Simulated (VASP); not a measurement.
# BN (Cm) in VASP: single point with PBE

Aim: the single point of BN with PBE.

All numbers are computed with VASP 6.6.1; they aren't measurements. Logs are shortened: lines on timing, memory, paths and dates and some standing lists are left out, and cuts for length are marked.

### 1 The cell of the first run

It takes space group Cm (No. 8, monoclinic). Conventional cell: a = 4.439 Å, b = 2.563 Å, c = 12.751 Å, α = 90.00°, β = 100.02°, γ = 90.00°. Within 2.1 Å of B (site symmetry m) lie 4 N at 1.57 Å. Within 2.1 Å of B (site symmetry m) lie 4 N at 1.57 Å. Within 2.1 Å of B (site symmetry m) lie 4 N at 1.57 Å. Within 2.1 Å of B (site symmetry m) lie 4 N at 1.57 Å. B (site symmetry m) has 4 N at 1.57 Å within 2.1 Å. Within 2.1 Å of B (site symmetry m) lie 5 N at 1.57 to 2.03 Å. N (site symmetry m) has 4 B at 1.57 Å within 2.1 Å. N (site symmetry m) has 4 B at 1.57 Å within 2.1 Å.

### 2 Single point, PBE (the part above a cut slid along it)

INCAR

```
ALGO     = Normal         # electronic algorithm
EDIFF    = 1E-7           # SCF threshold, eV
ENCUT    = 520            # plane-wave cutoff, eV
GGA      = PE             # functional
ISIF     = 2              # what is computed and relaxed
ISMEAR   = 0              # smearing method
ISYM     = 0            
LASPH    = True           # aspherical terms in the spheres
LCHARG   = False          # write CHGCAR
LREAL    = False          # projectors in reciprocal space
LWAVE    = False          # write WAVECAR
NBANDS   = 36             # bands
NELM     = 80             # most SCF steps
PREC     = Accurate       # precision mode
SIGMA    = 0.05           # smearing width, eV
```

KPOINTS

```
k-points
0
Gamma
  10 10 2
```

POSCAR

```
BN
1.0
    1.8123485118     -1.8123485118      0.0000000000
    1.8123485118      0.0000000000     -1.8123485118
    8.1555683033      6.3432197915      7.2493940474
B N
6 6
Direct
    0.8021000000      0.0000000000      0.3958000000
    0.2187666667      0.3333333333      0.2291333333
    0.3854333333      0.6666666667      0.5624666667
    0.5521000000      1.0000000000      0.8958000000
   -0.0312333333      0.3333333333      0.7291333333
    0.6354333333      0.6666666667      0.0624666667
    0.4479333333      0.6666666667      0.4374666667
   -0.1354000000      0.0000000000      0.2708000000
    0.0312666667      0.3333333333      0.6041333333
    0.1979333333      0.6666666667      0.9374666667
   -0.3854000000      0.0000000000      0.7708000000
    0.2812666667      0.3333333333      0.1041333333
```

Potentials or basis: VASP PAW PBE potentials, release 64 (B, N).

Launch:

```bash
cat potpaw_PBE.64/B/POTCAR potpaw_PBE.64/N/POTCAR > POTCAR
mpirun -np 1 vasp_std > vasp.out
```

OUTCAR:

```text
EDIFF = 1E-7
   ENCUT = 520
   GGA = PE
   ISIF = 2
   ISMEAR = 0
   ISYM = 0
   LASPH = True
   LREAL = False
   NELM = 80
   PREC = Accurate

 ion  position               nearest neighbor table
   1  0.802  0.000  0.396-   8 1.57   7 1.57   7 1.57   7 1.57
   2  0.219  0.333  0.229-  12 1.57   8 1.57   8 1.57   8 1.57
   3  0.385  0.667  0.562-   9 1.57   9 1.57   9 1.57   7 1.57
   4  0.552  0.000  0.896-  11 1.57  10 1.57  10 1.57  10 1.57
   5  0.969  0.333  0.729-   9 1.57  11 1.57  11 1.57  11 1.57
   6  0.635  0.667  0.062-  12 1.57  12 1.57  12 1.57
   7  0.448  0.667  0.437-   3 1.57   1 1.57   1 1.57   1 1.57
   8  0.865  0.000  0.271-   1 1.57   2 1.57   2 1.57   2 1.57
   9  0.031  0.333  0.604-   3 1.57   3 1.57   3 1.57   5 1.57
  10  0.198  0.667  0.937-   4 1.57   4 1.57   4 1.57
  11  0.615  0.000  0.771-   4 1.57   5 1.57   5 1.57   5 1.57
  12  0.281  0.333  0.104-   6 1.57   6 1.57   6 1.57   2 1.57

IMPORTANT INFORMATION: All symmetrisations will be switched off!
NOSYMM: (Re-)initialisation of all symmetry stuff for point group C_1.

----------------------------------------------------------------------------------------

                                     Primitive cell

  volume of cell :      71.4342

  direct lattice vectors                    reciprocal lattice vectors
     1.812348512 -1.812348512  0.000000000     0.160932991 -0.390837264  0.160932991
     1.812348512  0.000000000 -1.812348512     0.183923418  0.183923418 -0.367846836
     8.155568303  6.343219792  7.249394047     0.045980855  0.045980855  0.045980855

  length of vectors
     2.563047845  2.563047845 12.621546883     0.452274941  0.450518526  0.079641176

  position of ions in fractional coordinates (direct lattice)
     0.802100000  0.000000000  0.395800000
     0.218766667  0.333333333  0.229133333
     0.385433333  0.666666667  0.562466667
     0.552100000  0.000000000  0.895800000
     0.968766667  0.333333333  0.729133333
     0.635433333  0.666666667  0.062466667
     0.447933333  0.666666667  0.437466667
     0.864600000  0.000000000  0.270800000
     0.031266667  0.333333333  0.604133333
     0.197933333  0.666666667  0.937466667
     0.614600000  0.000000000  0.770800000
     0.281266667  0.333333333  0.104133333

  ion indices of the primitive-cell ions
   primitive index   ion index
                 1           1
                 2           2
                 3           3
                 4           4
                 5           5
                 6           6
                 7           7
                 8           8
                 9           9
                10          10
                11          11
                12          12

----------------------------------------------------------------------------------------

 KPOINTS: k-points

Automatic generation of k-mesh.
 Grid dimensions read from file:
 generate k-points for:   10   10    2

 Generating k-lattice:

  Cartesian coordinates                     Fractional coordinates (reciprocal lattice)
     0.016093299 -0.039083726  0.016093299     0.100000000  0.000000000  0.000000000
     0.018392342  0.018392342 -0.036784684     0.000000000  0.100000000  0.000000000
     0.022990427  0.022990427  0.022990427     0.000000000  0.000000000  0.500000000

  Length of vectors
     0.045227494  0.045051853  0.039820588

  Shift w.r.t. Gamma in fractional coordinates (k-lattice)
     0.000000000  0.000000000  0.000000000

 -----------------------------------------------------------------------------
|                                                                             |
|           W    W    AA    RRRRR   N    N  II  N    N   GGGG   !!!           |
|           W    W   A  A   R    R  NN   N  II  NN   N  G    G  !!!           |
|           W    W  A    A  R    R  N N  N  II  N N  N  G       !!!           |
|           W WW W  AAAAAA  RRRRR   N  N N  II  N  N N  G  GGG   !            |
|           WW  WW  A    A  R   R   N   NN  II  N   NN  G    G                |
|           W    W  A    A  R    R  N    N  II  N    N   GGGG   !!!           |
|                                                                             |
|     Your reciprocal lattice and k-lattice belong to different lattice       |
|     classes:                                                                |
|                                                                             |
|        The reciprocal lattice is body-centered orthorhombic,                |
|        whereas your k-lattice is base-centered monoclinic.                  |
|                                                                             |
|     Results are often still useful ...                                      |
|                                                                             |
 -----------------------------------------------------------------------------

 WARNING: IBZKPT: internal override: KBLOWUP is changed to .FALSE.
      ... skipping the blow-up phase ...

 Subroutine IBZKPT returns following result:
 ===========================================

 Found    104 irreducible k-points:

 Following reciprocal coordinates:
            Coordinates               Weight
  0.000000  0.000000  0.000000      1.000000
  0.100000  0.000000  0.000000      2.000000
  0.200000  0.000000  0.000000      2.000000
  0.300000  0.000000  0.000000      2.000000
  0.400000  0.000000 -0.000000      2.000000
  0.500000  0.000000  0.000000      1.000000
[... 16 lines left out ...]
 -0.400000  0.200000  0.000000      2.000000
 -0.300000  0.200000 -0.000000      2.000000
 [... further k-points ...]
   k-points           NKPTS =    104   k-points in BZ     NKDIM =    104   number of bands    NBANDS=     36
   number of dos      NEDOS =    301   number of ions     NIONS =     12
   total plane-waves  NPLWV =  38400
   dimension x,y,z NGX =    20 NGY =   20 NGZ =   96
   dimension x,y,z NGXF=    40 NGYF=   40 NGZF=  192
   ions per type =               6   6
   NGX,Y,Z   is equivalent  to a cutoff of  12.97, 12.97, 12.64 a.u.
   NGXF,Y,Z  is equivalent  to a cutoff of  25.95, 25.95, 25.29 a.u.
 SYSTEM =  unknown system
   PREC   = accura    normal or accurate (medium, high low for compatibility)
   ISTART =      0    job   : 0-new  1-cont  2-samecut
   ICHARG =      2    charge: 1-file 2-atom 10-const
   ISPIN  =      1    spin polarized calculation?
   LNONCOLLINEAR =      F non collinear calculations
   LSORBIT =      F    spin-orbit coupling
   LASPH  =      T    aspherical Exc in radial PAW
   ENCUT  =  520.0 eV  38.22 Ry    6.18 a.u.   4.77  4.77 23.47*2*pi/ulx,y,z
   NELM   =     80;   NELMIN=  2; NELMDL= -5     # of ELM steps
   EDIFF  = 0.1E-06   stopping-criterion for ELM
   LREAL  =      F    real-space projection
   EDIFFG = 0.1E-05   stopping-criterion for IOM
   NSW    =      0    number of steps for IOM
   IBRION =     -1    ionic relax: 0-MD 1-quasi-New 2-CG
   NFREE  =      0    steps in history (QN), initial steepest desc. (CG)
   ISIF   =      2    stress and relaxation
   ISYM   =      0    0-nonsym 1-usesym 2-fastsym
   POTIM  = 0.5000    time-step for ionic-motion
   TEBEG  =    0.0;   TEEND  =   0.0 temperature during run
   PSTRESS=    0.0 pullay stress
   NELECT =      48.0000    total number of electrons
   NUPDOWN=      -1.0000    fix difference up-down
   EMIN   =  10.00;   EMAX   =-10.00  energy-range for DOS
   EFERMI =   0.00;   METHOD = LEGACY
   ISMEAR =     0;   SIGMA  =   0.05  broadening in eV -4-tet -1-fermi 0-gaus
   EFERMI_NEDOS =   21; number of points for ismear=-14 and -15
   IALGO  =     38    algorithm
   IMIX   =      4    mixing-type and parameters
     AMIX     =   0.40;   BMIX     =  1.00
     AMIX_MAG =   1.60;   BMIX_MAG =  1.00
  volume/ion in A,a.u.               =       5.95        40.17
  Fermi-wavevector in a.u.,A,eV,Ry     =   1.433903  2.709684 27.974638  2.056078
  Thomas-Fermi vector in A             =   2.553370
   LORBIT       =      0    0 simple, 1 ext, 2 COOP (PROOUT), +10 PAW based schemes
   GGA     = PE    functional components
   LHFCALC =     F    Hartree Fock is set to
   AEXX    =    0.0000 exact exchange contribution
   IVDW    =     0    specifies the selected vdW correction
   LEPSILON=     F    determine dielectric tensor
   LRPA    =     F    only Hartree local field effects (RPA)
 non-spin polarized calculation
 Gauss-broadening in eV      SIGMA  =   0.05
  energy-cutoff  :      520.00
  volume of cell :       71.43
 maximum number of plane-waves:      1944
   NGX =  9   NGY =  9   NGZ = 47

 number of electron      47.9999996 magnetization

 Free energy of the ion-electron system (eV)
  ---------------------------------------------------
  ext. energy  EPLUGINS =         0.00000000
  ---------------------------------------------------
  free energy    TOTEN  =      -101.91259305 eV

  energy without entropy =     -101.91259305  energy(sigma->0) =     -101.91259305

 E-fermi :   8.1276     XC(G=0): -12.8166

 val. band max:        7.9109285400   @ k =   0.0000   0.0000   0.0000
 cond. band min:      10.7572756432   @ k =  -0.4000   0.3000   0.5000
 fundamental gap:      2.8463471032
 Fermi energy:         8.1276259511

 k-point     1 :       0.0000    0.0000    0.0000
  band No.  band energies     occupation
      1     -12.9101      2.00000
      2     -12.2010      2.00000
      3     -11.9950      2.00000
      4     -10.3498      2.00000
      5     -10.1465      2.00000
      6      -8.5149      2.00000
[... 28 lines left out ...]
     35      17.3880      0.00000
     36      17.4137      0.00000

 k-point     2 :       0.1000    0.0000    0.0000
  band No.  band energies     occupation
      1     -12.6959      2.00000
      2     -12.0060      2.00000
      3     -11.7651      2.00000
      4     -10.2038      2.00000
      5      -9.9041      2.00000
      6      -8.3549      2.00000
[... 28 lines left out ...]
     35      17.6004      0.00000
     36      17.8414      0.00000
[... 817 lines left out ...]
     35      19.4326      0.00000
     36      19.8686      0.00000

 k-point    24 :      -0.3000    0.2000   -0.0000
  band No.  band energies     occupation
      1      -9.3340      2.00000
      2      -8.8055      2.00000
      3      -8.4414      2.00000
      4      -7.7564      2.00000
      5      -7.2988      2.00000
      6      -6.6618      2.00000
[... 28 lines left out ...]
     35      19.7374      0.00000
     36      20.0727      0.00000

 [... further k-points ...]
[... 5 lines left out ...]
  --------------------------------------------------------------------------------------
  -------------------------------------------------------------------------------------
  Total       -2.1360169     -2.1362374      6.0216882      2.6338479      3.0749487      3.0748616
  in kB      -47.9080923    -47.9130369    135.0586649     59.0737954     68.9671154     68.9651632
  external PRESSURE =      13.0791786 kB  Pullay stress =       0.0000000 kB

 VOLUME and BASIS-vectors are now :
 -----------------------------------------------------------------------------
  energy-cutoff  :      520.00
  volume of cell :       71.43
      direct lattice vectors                 reciprocal lattice vectors
     1.812348512 -1.812348512  0.000000000     0.160932991 -0.390837264  0.160932991
     1.812348512  0.000000000 -1.812348512     0.183923418  0.183923418 -0.367846836
     8.155568303  6.343219792  7.249394047     0.045980855  0.045980855  0.045980855

 POSITION                                       TOTAL-FORCE (eV/Angst)
 -----------------------------------------------------------------------------------
      4.68166      1.05696      2.86931         0.097509      0.097486      0.107061
      2.86931      1.05696      1.05696         0.120053      0.120025      0.508024
      6.49401      2.86931      2.86931         0.096760      0.096737      0.097413
      8.30636      4.68166      6.49401         0.182737      0.182714     -0.725908
      8.30636      2.86931      4.68166         0.090197      0.090171      0.085721
      2.86931     -0.75539     -0.75539         0.748755      0.748734      0.448097
      5.58783      1.96314      1.96314        -0.100456     -0.100332     -0.094770
      3.77548      0.15079      1.96314        -0.098322     -0.098269     -0.085819
      5.58783      3.77548      3.77548        -0.101004     -0.101092     -0.101122
      9.21253      5.58783      5.58783        -0.936915     -0.936812     -1.726977
      7.40018      3.77548      5.58783        -0.209040     -0.208992     -0.217731
      1.96314      0.15079      0.15079         0.109725      0.109632      1.706011
 -----------------------------------------------------------------------------------
    total drift:                               -0.000215      0.000099      0.000056

  FREE ENERGIE OF THE ION-ELECTRON SYSTEM (eV)
  ---------------------------------------------------
  free  energy   TOTEN  =      -101.9125930497 eV

  energy  without entropy=     -101.9125930497  energy(sigma->0) =     -101.91259305
```

Wall time 4.8 min (1 thread of Intel Xeon Platinum 8488C (Sapphire Rapids), shared host); peak memory 0.31 GiB.

Results:

```
Free energy            : -101.9126 eV
Pressure               : 1.3 GPa
Largest force          : 2.177 eV/Å
Band gap on the k mesh : 2.85 eV (least direct gap 3.98 eV)
```

Forces in eV/Å, atoms in the order of the input:
```
B    0.098  0.097  0.107
B    0.120  0.120  0.508
B    0.097  0.097  0.097
B    0.183  0.183 -0.726
B    0.090  0.090  0.086
B    0.749  0.749  0.448
N   -0.100 -0.100 -0.095
N   -0.098 -0.098 -0.086
N   -0.101 -0.101 -0.101
N   -0.937 -0.937 -1.727
N   -0.209 -0.209 -0.218
N    0.110  0.110  1.706
```

Stress tensor (GPa, compression positive):
```
-4.79  5.91  6.90
 5.91 -4.79  6.90
 6.90  6.90 13.51
```

Caveat: the cell differs from its parent crystal (the part above a cut slid along it); the stress differs along the axes, from -5 to 14 GPa; forces of over 1 eV/Å act on the atoms, so gaps and moduli don't describe the material at rest.
